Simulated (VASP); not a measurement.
# Tl (Fm-3m) in VASP: a series of runs

Runs on Tl. Level: PBEsol. Tasks: single point, relaxation of cell and atoms.

All numbers are computed with VASP 6.6.1; they aren't measurements. Logs are shortened: lines on timing, memory, paths and dates and some standing lists are left out, and cuts for length are marked.

**1. The cell of the first run**

It takes space group Fm-3m (No. 225, cubic). Conventional cell: a = 4.054 Å, b = 4.054 Å, c = 4.054 Å, α = 90.00°, β = 90.00°, γ = 90.00°. Tl (site symmetry m-3m) has 12 Tl at 2.87 Å within 3.8 Å.

This isn't the form of Tl at room conditions, which is hcp.

**2. Single point, PBEsol**

INCAR reads:

```
PREC     = Accurate       # precision mode
ENCUT    = 500            # plane-wave cutoff, eV
EDIFF    = 1E-6           # SCF threshold, eV
ISMEAR   = 0              # smearing method
SIGMA    = 0.1            # smearing width, eV
LREAL    = False          # projectors in reciprocal space
LASPH    = True           # aspherical terms in the spheres
NELM     = 120            # most SCF steps
ALGO     = Normal         # electronic algorithm
ISIF     = 2              # what is computed and relaxed
LWAVE    = False          # write WAVECAR
LCHARG   = True           # write CHGCAR
GGA      = PS             # functional
LELF     = True           # ELF
LVHAR    = True         
NBANDS   = 12             # bands
GGA_COMPAT= False
```

KPOINTS reads:

```
Automatic mesh
0
Gamma
  8 8 8
```

POSCAR reads:

```
Tl
1.0
    0.0000000000      2.0272180714      2.0272180714
    2.0272180714      0.0000000000      2.0272180714
    2.0272180714      2.0272180714      0.0000000000
Tl
1
Direct
    0.0000000000      0.0000000000      0.0000000000
```

Potentials or basis: VASP PAW PBE potentials, release 64 (Tl_d).

The run is started by

```
cat potpaw_PBE.64/Tl_d/POTCAR > POTCAR
mpirun -np 1 vasp_std > vasp.out
```

OUTCAR:

```text
PREC = Accurate
   ENCUT = 500
   EDIFF = 1E-6
   ISMEAR = 0
   LREAL = False
   LASPH = True
   NELM = 120
   ISIF = 2
   GGA = PS

 ion  position               nearest neighbor table
   1  0.000  0.000  0.000-

  LATTYP: Found a face centered cubic cell.
 ALAT       =     4.0544361428

  Lattice vectors:

 A1 = (   0.0000000000,   2.0272180714,   2.0272180714)
 A2 = (   2.0272180714,   0.0000000000,   2.0272180714)
 A3 = (   2.0272180714,   2.0272180714,   0.0000000000)

Analysis of symmetry for initial positions (statically):
=====================================================================
 Subroutine PRICEL returns:
 Original cell was already a primitive cell.

 Routine SETGRP: Setting up the symmetry group for a
 face centered cubic supercell.

 Subroutine GETGRP returns: Found 48 space group operations
 (whereof 48 operations were pure point group operations)
 out of a pool of 48 trial point group operations.

The static configuration has the point symmetry O_h .

Analysis of symmetry for dynamics (positions and initial velocities):
=====================================================================
 Subroutine PRICEL returns:
 Original cell was already a primitive cell.

 Routine SETGRP: Setting up the symmetry group for a
 face centered cubic supercell.

 Subroutine GETGRP returns: Found 48 space group operations
 (whereof 48 operations were pure point group operations)
 out of a pool of 48 trial point group operations.

The dynamic configuration has the point symmetry O_h .

 Subroutine INISYM returns: Found 48 space group operations
 (whereof 48 operations are pure point group operations),
 and found     1 'primitive' translations

----------------------------------------------------------------------------------------

                                     Primitive cell

  volume of cell :      16.6622

  direct lattice vectors                    reciprocal lattice vectors
     0.000000000  2.027218071  2.027218071    -0.246643421  0.246643421  0.246643421
     2.027218071  0.000000000  2.027218071     0.246643421 -0.246643421  0.246643421
     2.027218071  2.027218071  0.000000000     0.246643421  0.246643421 -0.246643421

  length of vectors
     2.866919290  2.866919290  2.866919290     0.427198936  0.427198936  0.427198936

  position of ions in fractional coordinates (direct lattice)
     0.000000000  0.000000000  0.000000000

  ion indices of the primitive-cell ions
   primitive index   ion index
                 1           1

----------------------------------------------------------------------------------------

 KPOINTS: Automatic mesh

Automatic generation of k-mesh.
 Grid dimensions read from file:
 generate k-points for:    8    8    8

 Generating k-lattice:

  Cartesian coordinates                     Fractional coordinates (reciprocal lattice)
    -0.030830428  0.030830428  0.030830428     0.125000000  0.000000000  0.000000000
     0.030830428 -0.030830428  0.030830428     0.000000000  0.125000000  0.000000000
     0.030830428  0.030830428 -0.030830428     0.000000000  0.000000000  0.125000000

  Length of vectors
     0.053399867  0.053399867  0.053399867

  Shift w.r.t. Gamma in fractional coordinates (k-lattice)
     0.000000000  0.000000000  0.000000000

 Subroutine IBZKPT returns following result:
 ===========================================

 Found     29 irreducible k-points:

 Following reciprocal coordinates:
            Coordinates               Weight
  0.000000  0.000000  0.000000      1.000000
  0.125000  0.000000  0.000000      8.000000
  0.250000  0.000000  0.000000      8.000000
  0.375000  0.000000  0.000000      8.000000
  0.500000  0.000000  0.000000      4.000000
  0.125000  0.125000  0.000000      6.000000
[... 16 lines left out ...]
  0.500000  0.250000  0.125000     48.000000
 -0.375000  0.250000  0.125000     24.000000
 [... further k-points ...]
   k-points           NKPTS =     29   k-points in BZ     NKDIM =     29   number of bands    NBANDS=     12
   number of dos      NEDOS =    301   number of ions     NIONS =      1
   total plane-waves  NPLWV =  13824
   dimension x,y,z NGX =    24 NGY =   24 NGZ =   24
   dimension x,y,z NGXF=    48 NGYF=   48 NGZF=   48
   ions per type =               1
   NGX,Y,Z   is equivalent  to a cutoff of  13.92, 13.92, 13.92 a.u.
   NGXF,Y,Z  is equivalent  to a cutoff of  27.83, 27.83, 27.83 a.u.
 SYSTEM =  unknown system
   PREC   = accura    normal or accurate (medium, high low for compatibility)
   ISTART =      0    job   : 0-new  1-cont  2-samecut
   ICHARG =      2    charge: 1-file 2-atom 10-const
   ISPIN  =      1    spin polarized calculation?
   LNONCOLLINEAR =      F non collinear calculations
   LSORBIT =      F    spin-orbit coupling
   LASPH  =      T    aspherical Exc in radial PAW
   ENCUT  =  500.0 eV  36.75 Ry    6.06 a.u.   5.23  5.23  5.23*2*pi/ulx,y,z
   NELM   =    120;   NELMIN=  2; NELMDL= -5     # of ELM steps
   EDIFF  = 0.1E-05   stopping-criterion for ELM
   LREAL  =      F    real-space projection
   EDIFFG = 0.1E-04   stopping-criterion for IOM
   NSW    =      0    number of steps for IOM
   IBRION =     -1    ionic relax: 0-MD 1-quasi-New 2-CG
   NFREE  =      0    steps in history (QN), initial steepest desc. (CG)
   ISIF   =      2    stress and relaxation
   ISYM   =      2    0-nonsym 1-usesym 2-fastsym
   POTIM  = 0.5000    time-step for ionic-motion
   TEBEG  =    0.0;   TEEND  =   0.0 temperature during run
   PSTRESS=    0.0 pullay stress
   NELECT =      13.0000    total number of electrons
   NUPDOWN=      -1.0000    fix difference up-down
   EMIN   =  10.00;   EMAX   =-10.00  energy-range for DOS
   EFERMI =   0.00;   METHOD = LEGACY
   ISMEAR =     0;   SIGMA  =   0.10  broadening in eV -4-tet -1-fermi 0-gaus
   EFERMI_NEDOS =   21; number of points for ismear=-14 and -15
   IALGO  =     38    algorithm
   IMIX   =      4    mixing-type and parameters
     AMIX     =   0.40;   BMIX     =  1.00
     AMIX_MAG =   1.60;   BMIX_MAG =  1.00
  volume/ion in A,a.u.               =      16.66       112.44
  Fermi-wavevector in a.u.,A,eV,Ry     =   1.507112  2.848028 30.904084  2.271386
  Thomas-Fermi vector in A             =   2.617741
   LORBIT       =      0    0 simple, 1 ext, 2 COOP (PROOUT), +10 PAW based schemes
   GGA     = PS    functional components
   LHFCALC =     F    Hartree Fock is set to
   AEXX    =    0.0000 exact exchange contribution
   IVDW    =     0    specifies the selected vdW correction
   LEPSILON=     F    determine dielectric tensor
   LRPA    =     F    only Hartree local field effects (RPA)
 non-spin polarized calculation
 Gauss-broadening in eV      SIGMA  =   0.10
  energy-cutoff  :      500.00
  volume of cell :       16.66
 maximum number of plane-waves:       444
 NGX is ok and might be reduce to    24
   NGX = 11   NGY = 11   NGZ = 11

 number of electron      13.0000000 magnetization

 Free energy of the ion-electron system (eV)
  ---------------------------------------------------
  ext. energy  EPLUGINS =         0.00000000
  ---------------------------------------------------
  free energy    TOTEN  =        -0.82271073 eV

  energy without entropy =       -0.81773254  energy(sigma->0) =       -0.82022164

 E-fermi :  14.8184     XC(G=0): -13.3478

 val. band max:       14.3428922226   @ k =  -0.2500   0.5000   0.2500
 cond. band min:      14.8679833474   @ k =   0.5000   0.2500   0.1250
 fundamental gap:      0.5250911248
 Fermi energy:        14.8183597529

 k-point     1 :       0.0000    0.0000    0.0000
  band No.  band energies     occupation
      1      -1.0461      2.00000
      2       0.9345      2.00000
      3       0.9345      2.00000
      4       0.9345      2.00000
      5       1.9360      2.00000
      6       1.9360      2.00000
      7      24.8805      0.00000
      8      28.2649      0.00000
      9      28.2649      0.00000
     10      28.2649      0.00000
     11      33.7853      0.00000
     12      36.0211      0.00000

 k-point     2 :       0.1250    0.0000    0.0000
  band No.  band energies     occupation
      1      -0.5556      2.00000
      2       0.9032      2.00000
      3       1.0547      2.00000
      4       1.0547      2.00000
      5       1.9112      2.00000
      6       1.9112      2.00000
      7      24.4112      0.00000
      8      25.8386      0.00000
      9      28.5398      0.00000
     10      28.5398      0.00000
     11      32.5742      0.00000
     12      34.2666      0.00000

 k-point     3 :       0.2500    0.0000    0.0000
  band No.  band energies     occupation
      1      -0.0689      2.00000
      2       1.1419      2.00000
      3       1.1419      2.00000
      4       1.8860      2.00000
      5       2.0908      2.00000
      6       2.0908      2.00000
      7      19.2646      0.00000
      8      25.6709      0.00000
      9      28.3865      0.00000
     10      28.3865      0.00000
     11      31.4240      0.00000
     12      32.4927      0.00000
[... 286 lines left out ...]
 k-point    23 :       0.5000    0.2500    0.1250
  band No.  band energies     occupation
      1       0.3042      2.00000
      2       0.7738      2.00000
      3       1.2410      2.00000
      4       1.8077      2.00000
      5       2.5170      2.00000
      6       6.5393      2.00000
      7      14.8680      0.48281
      8      20.0395      0.00000
      9      22.8464      0.00000
     10      27.8097      0.00000
     11      31.8020      0.00000
     12      34.8672      0.00000

 k-point    24 :      -0.3750    0.2500    0.1250
  band No.  band energies     occupation
      1       0.2532      2.00000
      2       0.6345      2.00000
      3       1.5800      2.00000
      4       1.6683      2.00000
      5       2.7025      2.00000
      6       9.9419      2.00000
      7      10.6074      2.00000
      8      20.2480      0.00000
      9      21.6042      0.00000
     10      27.2254      0.00000
     11      32.7963      0.00000
     12      36.4872      0.00000

 [... further k-points ...]
[... 5 lines left out ...]
  --------------------------------------------------------------------------------------
  -------------------------------------------------------------------------------------
  Total        8.8878760      8.8878760      8.8878760     -0.0000000     -0.0000000      0.0000000
  in kB      854.6280969    854.6280969    854.6280969     -0.0000000     -0.0000000      0.0000000
  external PRESSURE =     854.6280969 kB  Pullay stress =       0.0000000 kB

 VOLUME and BASIS-vectors are now :
 -----------------------------------------------------------------------------
  energy-cutoff  :      500.00
  volume of cell :       16.66
      direct lattice vectors                 reciprocal lattice vectors
     0.000000000  2.027218071  2.027218071    -0.246643421  0.246643421  0.246643421
     2.027218071  0.000000000  2.027218071     0.246643421 -0.246643421  0.246643421
     2.027218071  2.027218071  0.000000000     0.246643421  0.246643421 -0.246643421

 POSITION                                       TOTAL-FORCE (eV/Angst)
 -----------------------------------------------------------------------------------
      0.00000      0.00000      0.00000         0.000000      0.000000      0.000000
 -----------------------------------------------------------------------------------
    total drift:                               -0.000000     -0.000000     -0.000000

  FREE ENERGIE OF THE ION-ELECTRON SYSTEM (eV)
  ---------------------------------------------------
  free  energy   TOTEN  =        -0.8227107350 eV

  energy  without entropy=       -0.8177325415  energy(sigma->0) =       -0.82022164
```

Wall time 7.2 s (1 thread of Intel Xeon 8259CL, shared host); peak memory 0.14 GiB.

What came out:

```yaml
Free_energy: -0.8227 eV
Pressure: 85.5 GPa
Band_gap_on_the_k_mesh: zero (an odd number of electrons rules out a gap without spin polarisation)
```

Caveat: the cell stands under pressure; the PAW data sets were made with another functional, which shifts forces and pressure a little; spin-orbit coupling is left out, which moves the levels of the heavy elements.

**3. Single point, PBEsol**

This run uses another cell than the first one, of 28.35 Å³/atom.

INCAR reads:

```
SYSTEM = Tl
PREC = Accurate
ENCUT = 500
EDIFF = 1E-6
ISMEAR = 0
SIGMA = 0.1
LREAL = .FALSE.
LASPH = .TRUE.
NELM = 120
ALGO = Normal
ISIF = 2
LWAVE = .FALSE.
LCHARG = .FALSE.
GGA = PS
NBANDS = 12
GGA_COMPAT = .FALSE.
```

KPOINTS reads:

```
Automatic mesh
0
G
  8 8 8
  0 0 0
```

POSCAR reads:

```
Tl
1.0
    0.0000000000      2.4202300065      2.4202300065
    2.4202300065      0.0000000000      2.4202300065
    2.4202300065      2.4202300065      0.0000000000
Tl
1
Direct
    0.0000000000      0.0000000000      0.0000000000
```

Potentials or basis: VASP PAW PBE potentials, release 64 (Tl_d).

The run is started by

```
cat potpaw_PBE.64/Tl_d/POTCAR > POTCAR
mpirun -np 1 vasp_std > vasp.out
```

It took 10 s on 1 thread of Intel Xeon 8259CL, shared host; peak memory 0.16 GiB.

The run converged. Its results:

- Free energy: -2.6134 eV
- Pressure: 0.1 GPa
- Band gap on the k mesh: zero (an odd number of electrons rules out a gap without spin polarisation)

Levels at points of the mesh, in eV from the Fermi level:
```csv
k point,band 3,band 4,band 5,band 6,band 7,band 8,band 9,band 10
"(0.00, 0.00, 0.00)",-11.64,-11.35,-11.35,-10.21,10.26,10.26,10.26,10.86
"(0.50, 0.00, 0.00)",-11.63,-11.10,-11.10,-5.41,-3.07,8.17,8.17,10.27
"(0.50, 0.50, 0.00)",-11.12,-11.03,-11.03,-3.67,-1.97,3.97,3.97,7.44
```

Caveat: the PAW data sets were made with another functional, which shifts forces and pressure a little; spin-orbit coupling is left out, which moves the levels of the heavy elements.

**4. Relaxation of cell and atoms, PBEsol**

INCAR reads:

```
SYSTEM = Tl
PREC = Accurate ; ENCUT = 500
EDIFF = 1E-7 ; ISMEAR = 0
SIGMA = 0.1 ; LREAL = .FALSE.
LASPH = .TRUE. ; NELM = 120
ALGO = Normal ; ISIF = 3
LWAVE = .FALSE. ; LCHARG = .FALSE.
GGA = PS ; IBRION = 2
NSW = 80 ; EDIFFG = -0.05
GGA_COMPAT = .FALSE. ; NELMIN = 4
```

KPOINTS reads:

```
regular mesh
0
G
  8 8 8
  0 0 0
```

POSCAR reads:

```
Tl
1.0
    0.0000000000      2.0272180714      2.0272180714
    2.0272180714      0.0000000000      2.0272180714
    2.0272180714      2.0272180714      0.0000000000
Tl
1
Direct
    0.0000000000      0.0000000000      0.0000000000
```

The run is started by

```
cat potpaw_PBE.64/Tl_d/POTCAR > POTCAR
mpirun -np 1 vasp_std > vasp.out
```

It took 26 s on 1 thread of Intel Xeon 8259CL, shared host; peak memory 0.14 GiB.

Results (log left out):

```yaml
Free_energy: -2.6002 eV
Relaxed_volume: 28.07 Å³/atom
Relaxed_cell: a = 3.411 Å, b = 3.411 Å, c = 3.411 Å, α = 60.00°, β = 60.00°, γ = 60.00°
Space_group_after_relaxing_to_0.1_Å: Fm-3m (No. 225)
Energy_gained_by_relaxing: 1777.5 meV/atom
Ionic_steps: 5
Pressure_after_relaxing: 0.0 GPa
Band_gap_on_the_k_mesh: zero (an odd number of electrons rules out a gap without spin polarisation)
```

The path:
```tsv
step	energy change (eV)	largest force (eV/Å)	pressure (GPa)	volume (Å³)
1	0.0000	0.0000	85.41	16.66
2	-1.2073	0.0000	-5.13	48.57
3	-1.7761	0.0000	-0.79	28.64
4	-1.7772	0.0000	-0.40	28.36
5	-1.7775	0.0000	0.02	28.07
```

Final structure:
```
CELL_PARAMETERS angstrom
0.00000 2.41217 2.41217
2.41217 0.00000 2.41217
2.41217 2.41217 0.00000
ATOMIC_POSITIONS crystal
Tl 0.00000 0.00000 0.00000
```

Levels at points of the mesh, in eV from the Fermi level:
```csv
k point,band 2,band 3,band 4,band 5,band 6,band 7,band 8,band 9,band 10
"(0.00, 0.00, 0.00)",-11.65,-11.65,-11.36,-11.36,-10.29,10.34,10.34,10.34,10.87
"(0.50, 0.00, 0.00)",-11.64,-11.64,-11.10,-11.10,-5.41,-3.11,8.23,8.23,12.64
"(0.50, 0.50, 0.00)",-11.93,-11.12,-11.03,-11.03,-3.65,-2.00,3.98,3.98,7.49
```

Caveat: the volume moved by over 15 % at a fixed basis, so the end points are rough; the PAW data sets were made with another functional, which shifts forces and pressure a little; spin-orbit coupling is left out, which moves the levels of the heavy elements.

**5. Summary**

```csv
task,cell,gap on the mesh (eV),pressure (GPa)
single point,"a = 2.867 Å, angles 60.0°, 1 atom",none,85.5
single point,"a = 3.423 Å, angles 60.0°, 1 atom",none,0.1
relaxation of cell and atoms,"relaxed from a = 2.867 Å, angles 60.0°, 1 atom",none,0.0
```

Alike in all rows: level PBEsol; potentials or basis VASP PAW PBE potentials, release 64 (Tl_d); no spin polarisation; k mesh 8 × 8 × 8; cutoff (eV) 500; smearing gaussian 0.1 eV.

Caveats: the PAW data sets were made with another functional, which shifts forces and pressure a little; spin-orbit coupling is left out, which moves the levels of the heavy elements; the cell stands under pressure (at least some runs); the volume moved by over 15 % at a fixed basis, so the end points are rough (at least some runs).

Total energies depend on the potentials used, so only differences within one code and one set of settings carry meaning.
